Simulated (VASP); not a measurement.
# BiS7 (Pm-3m) in VASP: single point with PBE

Aim: the single point of BiS7 with PBE.

Program: VASP 6.6.1. These are calculated values, not measurements. Logs are shortened: lines on timing, memory, paths and dates and some standing lists are left out, and cuts for length are marked.

**1. The cell of the first run**

It takes space group Pm-3m (No. 221, cubic). Conventional cell: a = 7.465 Å, b = 7.465 Å, c = 7.465 Å, α = 90.00°, β = 90.00°, γ = 90.00°. Within 3.6 Å of Bi (site symmetry m-3m) lie 6 S at 2.75 Å. S (site symmetry 4mm) has 1 S at 1.97 Å within 2.6 Å.

The cell was generated, and may not be a known phase.

**2. Single point, PBE**

File INCAR:

```
  PREC = Accurate
  ENCUT = 500
  EDIFF = 1E-6
  ISMEAR = 0
  SIGMA = 0.2
  LREAL = F
  LASPH = T
  NELM = 120
  ALGO = Normal
  ISIF = 2
  LWAVE = F
  LCHARG = F
  GGA = PE
  NBANDS = 38
  GGA_COMPAT = F
```

File KPOINTS:

```
regular mesh
0
Gamma
  3 3 3
```

File POSCAR:

```
BiS7
1.0
    7.4649014736      0.0000000000      0.0000000000
    0.0000000000      7.4649014736      0.0000000000
    0.0000000000      0.0000000000      7.4649014736
Bi S
1 7
Direct
    0.0000000000      0.0000000000      0.0000000000
    0.3680425983      0.0000000000      0.0000000000
    0.6319574017      0.0000000000      0.0000000000
    0.0000000000      0.3680425983      0.0000000000
    0.0000000000      0.6319574017      0.0000000000
    0.0000000000      0.0000000000      0.3680425983
    0.0000000000      0.0000000000      0.6319574017
    0.5000000000      0.5000000000      0.5000000000
```

Potentials or basis: VASP PAW PBE potentials, release 64 (Bi_d, S).

Launch:

```bash
$ cat potpaw_PBE.64/Bi_d/POTCAR potpaw_PBE.64/S/POTCAR > POTCAR
$ mpirun -np 1 vasp_std > vasp.out
```

OUTCAR:

```text
PREC = Accurate
   ENCUT = 500
   EDIFF = 1E-6
   ISMEAR = 0
   LREAL = F
   LASPH = T
   NELM = 120
   ISIF = 2
   GGA = PE

 ion  position               nearest neighbor table
   1  0.000  0.000  0.000-   2 2.75   3 2.75   4 2.75   5 2.75   6 2.75   7 2.75
   2  0.368  0.000  0.000-   3 1.97   1 2.75
   3  0.632  0.000  0.000-   2 1.97   1 2.75
   4  0.000  0.368  0.000-   5 1.97   1 2.75
   5  0.000  0.632  0.000-   4 1.97   1 2.75
   6  0.000  0.000  0.368-   7 1.97   1 2.75
   7  0.000  0.000  0.632-   6 1.97   1 2.75
   8  0.500  0.500  0.500-

  LATTYP: Found a simple cubic cell.
 ALAT       =     7.4649014736

  Lattice vectors:

 A1 = (   7.4649014736,   0.0000000000,   0.0000000000)
 A2 = (   0.0000000000,   7.4649014736,   0.0000000000)
 A3 = (   0.0000000000,   0.0000000000,   7.4649014736)

Analysis of symmetry for initial positions (statically):
=====================================================================
 Subroutine PRICEL returns:
 Original cell was already a primitive cell.

 Routine SETGRP: Setting up the symmetry group for a
 simple cubic supercell.

 Subroutine GETGRP returns: Found 48 space group operations
 (whereof 48 operations were pure point group operations)
 out of a pool of 48 trial point group operations.

The static configuration has the point symmetry O_h .

Analysis of symmetry for dynamics (positions and initial velocities):
=====================================================================
 Subroutine PRICEL returns:
 Original cell was already a primitive cell.

 Routine SETGRP: Setting up the symmetry group for a
 simple cubic supercell.

 Subroutine GETGRP returns: Found 48 space group operations
 (whereof 48 operations were pure point group operations)
 out of a pool of 48 trial point group operations.

The dynamic configuration has the point symmetry O_h .

 Subroutine INISYM returns: Found 48 space group operations
 (whereof 48 operations are pure point group operations),
 and found     1 'primitive' translations

----------------------------------------------------------------------------------------

                                     Primitive cell

  volume of cell :     415.9798

  direct lattice vectors                    reciprocal lattice vectors
     7.464901474  0.000000000  0.000000000     0.133960241  0.000000000  0.000000000
     0.000000000  7.464901474  0.000000000     0.000000000  0.133960241  0.000000000
     0.000000000  0.000000000  7.464901474     0.000000000  0.000000000  0.133960241

  length of vectors
     7.464901474  7.464901474  7.464901474     0.133960241  0.133960241  0.133960241

  position of ions in fractional coordinates (direct lattice)
     0.000000000  0.000000000  0.000000000
     0.368042598  0.000000000  0.000000000
     0.631957402  0.000000000  0.000000000
     0.000000000  0.368042598  0.000000000
     0.000000000  0.631957402  0.000000000
     0.000000000  0.000000000  0.368042598
     0.000000000  0.000000000  0.631957402
     0.500000000  0.500000000  0.500000000

  ion indices of the primitive-cell ions
   primitive index   ion index
                 1           1
                 2           2
                 3           3
                 4           4
                 5           5
                 6           6
                 7           7
                 8           8

----------------------------------------------------------------------------------------

 KPOINTS: regular mesh

Automatic generation of k-mesh.
 Grid dimensions read from file:
 generate k-points for:    3    3    3

 Generating k-lattice:

  Cartesian coordinates                     Fractional coordinates (reciprocal lattice)
     0.044653414  0.000000000  0.000000000     0.333333333  0.000000000  0.000000000
     0.000000000  0.044653414  0.000000000     0.000000000  0.333333333  0.000000000
     0.000000000  0.000000000  0.044653414     0.000000000  0.000000000  0.333333333

  Length of vectors
     0.044653414  0.044653414  0.044653414

  Shift w.r.t. Gamma in fractional coordinates (k-lattice)
     0.000000000  0.000000000  0.000000000

 Subroutine IBZKPT returns following result:
 ===========================================

 Found      4 irreducible k-points:

 Following reciprocal coordinates:
            Coordinates               Weight
  0.000000  0.000000  0.000000      1.000000
  0.333333  0.000000  0.000000      6.000000
  0.333333  0.333333  0.000000     12.000000
  0.333333  0.333333  0.333333      8.000000
   k-points           NKPTS =      4   k-points in BZ     NKDIM =      4   number of bands    NBANDS=     38
   number of dos      NEDOS =    301   number of ions     NIONS =      8
   total plane-waves  NPLWV = 157464
   dimension x,y,z NGX =    54 NGY =   54 NGZ =   54
   dimension x,y,z NGXF=   108 NGYF=  108 NGZF=  108
   ions per type =               1   7
   NGX,Y,Z   is equivalent  to a cutoff of  12.03, 12.03, 12.03 a.u.
   NGXF,Y,Z  is equivalent  to a cutoff of  24.05, 24.05, 24.05 a.u.
 SYSTEM =  unknown system
   PREC   = accura    normal or accurate (medium, high low for compatibility)
   ISTART =      0    job   : 0-new  1-cont  2-samecut
   ICHARG =      2    charge: 1-file 2-atom 10-const
   ISPIN  =      1    spin polarized calculation?
   LNONCOLLINEAR =      F non collinear calculations
   LSORBIT =      F    spin-orbit coupling
   LASPH  =      T    aspherical Exc in radial PAW
   ENCUT  =  500.0 eV  36.75 Ry    6.06 a.u.  13.61 13.61 13.61*2*pi/ulx,y,z
   NELM   =    120;   NELMIN=  2; NELMDL= -5     # of ELM steps
   EDIFF  = 0.1E-05   stopping-criterion for ELM
   LREAL  =      F    real-space projection
   EDIFFG = 0.1E-04   stopping-criterion for IOM
   NSW    =      0    number of steps for IOM
   IBRION =     -1    ionic relax: 0-MD 1-quasi-New 2-CG
   NFREE  =      0    steps in history (QN), initial steepest desc. (CG)
   ISIF   =      2    stress and relaxation
   ISYM   =      2    0-nonsym 1-usesym 2-fastsym
   POTIM  = 0.5000    time-step for ionic-motion
   TEBEG  =    0.0;   TEEND  =   0.0 temperature during run
   PSTRESS=    0.0 pullay stress
   NELECT =      57.0000    total number of electrons
   NUPDOWN=      -1.0000    fix difference up-down
   EMIN   =  10.00;   EMAX   =-10.00  energy-range for DOS
   EFERMI =   0.00;   METHOD = LEGACY
   ISMEAR =     0;   SIGMA  =   0.20  broadening in eV -4-tet -1-fermi 0-gaus
   EFERMI_NEDOS =   21; number of points for ismear=-14 and -15
   IALGO  =     38    algorithm
   IMIX   =      4    mixing-type and parameters
     AMIX     =   0.40;   BMIX     =  1.00
     AMIX_MAG =   1.60;   BMIX_MAG =  1.00
  volume/ion in A,a.u.               =      52.00       350.90
  Fermi-wavevector in a.u.,A,eV,Ry     =   0.844000  1.594928  9.691916  0.712336
  Thomas-Fermi vector in A             =   1.958958
   LORBIT       =      0    0 simple, 1 ext, 2 COOP (PROOUT), +10 PAW based schemes
   GGA     = PE    functional components
   LHFCALC =     F    Hartree Fock is set to
   AEXX    =    0.0000 exact exchange contribution
   IVDW    =     0    specifies the selected vdW correction
   LEPSILON=     F    determine dielectric tensor
   LRPA    =     F    only Hartree local field effects (RPA)
 non-spin polarized calculation
 Gauss-broadening in eV      SIGMA  =   0.20
  energy-cutoff  :      500.00
  volume of cell :      415.98
 maximum number of plane-waves:     10635
 NGX is ok and might be reduce to    54

 number of electron      56.9999991 magnetization

 Free energy of the ion-electron system (eV)
  ---------------------------------------------------
  ext. energy  EPLUGINS =         0.00000000
  ---------------------------------------------------
  free energy    TOTEN  =       -24.79162936 eV

  energy without entropy =      -24.28756141  energy(sigma->0) =      -24.53959538

 E-fermi :  -1.7045     XC(G=0):  -5.6563

 val. band max:       -1.7550347342   @ k =   0.3333   0.3333   0.0000
 cond. band min:      -1.6997900982   @ k =   0.3333   0.3333   0.3333
 fundamental gap:      0.0552446360
 Fermi energy:        -1.7045254422

 k-point     1 :       0.0000    0.0000    0.0000
  band No.  band energies     occupation
      1     -24.9719      2.00000
      2     -24.9719      2.00000
      3     -24.8939      2.00000
      4     -24.8939      2.00000
      5     -24.8939      2.00000
      6     -16.8364      2.00000
[... 30 lines left out ...]
     37       4.3760      0.00000
     38       5.0128      0.00000

 k-point     2 :       0.3333    0.0000    0.0000
  band No.  band energies     occupation
      1     -24.9719      2.00000
      2     -24.9716      2.00000
      3     -24.8939      2.00000
      4     -24.8939      2.00000
      5     -24.8939      2.00000
      6     -16.7684      2.00000
[... 30 lines left out ...]
     37       4.0822      0.00000
     38       4.8340      0.00000

 k-point     3 :       0.3333    0.3333    0.0000
  band No.  band energies     occupation
      1     -24.9718      2.00000
      2     -24.9714      2.00000
      3     -24.8939      2.00000
      4     -24.8939      2.00000
      5     -24.8939      2.00000
      6     -16.6996      2.00000
[... 30 lines left out ...]
     37       4.0624      0.00000
     38       4.3538      0.00000

 k-point     4 :       0.3333    0.3333    0.3333
  band No.  band energies     occupation
      1     -24.9714      2.00000
      2     -24.9714      2.00000
      3     -24.8939      2.00000
      4     -24.8939      2.00000
      5     -24.8939      2.00000
      6     -16.6401      2.00000
[... 30 lines left out ...]
     37       3.8784      0.00000
     38       4.5844      0.00000

------------------------ aborting loop because EDIFF is reached ----------------------------------------

  FORCE on cell =-STRESS in cart. coord.  units (eV):
  Direction    XX          YY          ZZ          XY          YZ          ZX
  --------------------------------------------------------------------------------------
  -------------------------------------------------------------------------------------
  Total        0.4499711      0.4499711      0.4499711     -0.0000000     -0.0000000     -0.0000000
  in kB        1.7330972      1.7330972      1.7330972     -0.0000000     -0.0000000     -0.0000000
  external PRESSURE =       1.7330972 kB  Pullay stress =       0.0000000 kB

 VOLUME and BASIS-vectors are now :
 -----------------------------------------------------------------------------
  energy-cutoff  :      500.00
  volume of cell :      415.98
      direct lattice vectors                 reciprocal lattice vectors
     7.464901474  0.000000000  0.000000000     0.133960241  0.000000000  0.000000000
     0.000000000  7.464901474  0.000000000     0.000000000  0.133960241  0.000000000
     0.000000000  0.000000000  7.464901474     0.000000000  0.000000000  0.133960241

 POSITION                                       TOTAL-FORCE (eV/Angst)
 -----------------------------------------------------------------------------------
      0.00000      0.00000      0.00000         0.000000      0.000000      0.000000
      2.74740      0.00000      0.00000         0.183574      0.000000      0.000000
      4.71750      0.00000      0.00000        -0.183574     -0.000000     -0.000000
      0.00000      2.74740      0.00000         0.000000      0.183574      0.000000
      0.00000      4.71750      0.00000         0.000000     -0.183574     -0.000000
      0.00000      0.00000      2.74740         0.000000     -0.000000      0.183574
      0.00000      0.00000      4.71750         0.000000      0.000000     -0.183574
      3.73245      3.73245      3.73245         0.000000      0.000000      0.000000
 -----------------------------------------------------------------------------------
    total drift:                                0.000000     -0.000000     -0.000000

  FREE ENERGIE OF THE ION-ELECTRON SYSTEM (eV)
  ---------------------------------------------------
  free  energy   TOTEN  =       -24.7916293585 eV

  energy  without entropy=      -24.2875614087  energy(sigma->0) =      -24.53959538
```

Run time: 89 s. Hardware: 1 thread of Intel Xeon 8481C, shared host; peak memory 0.41 GiB.

What came out:

* Free energy: -24.7916 eV
* Pressure: 0.2 GPa
* Largest force: 0.184 eV/Å
* Band gap on the k mesh: zero (an odd number of electrons rules out a gap without spin polarisation)

Forces in eV/Å, atoms in the order of the input:
```
Bi   0.000  0.000  0.000
S    0.184  0.000  0.000
S   -0.184  0.000  0.000
S    0.000  0.184  0.000
S    0.000 -0.184  0.000
S    0.000  0.000  0.184
S    0.000  0.000 -0.184
S    0.000  0.000  0.000
```

Caveat: spin-orbit coupling is left out, which moves the levels of the heavy elements; an odd number of electrons without spin polarisation forces a metal; a magnetic or distorted state may lie lower.

The gap in the log of VASP goes by the Fermi energy; the results here count the filled bands.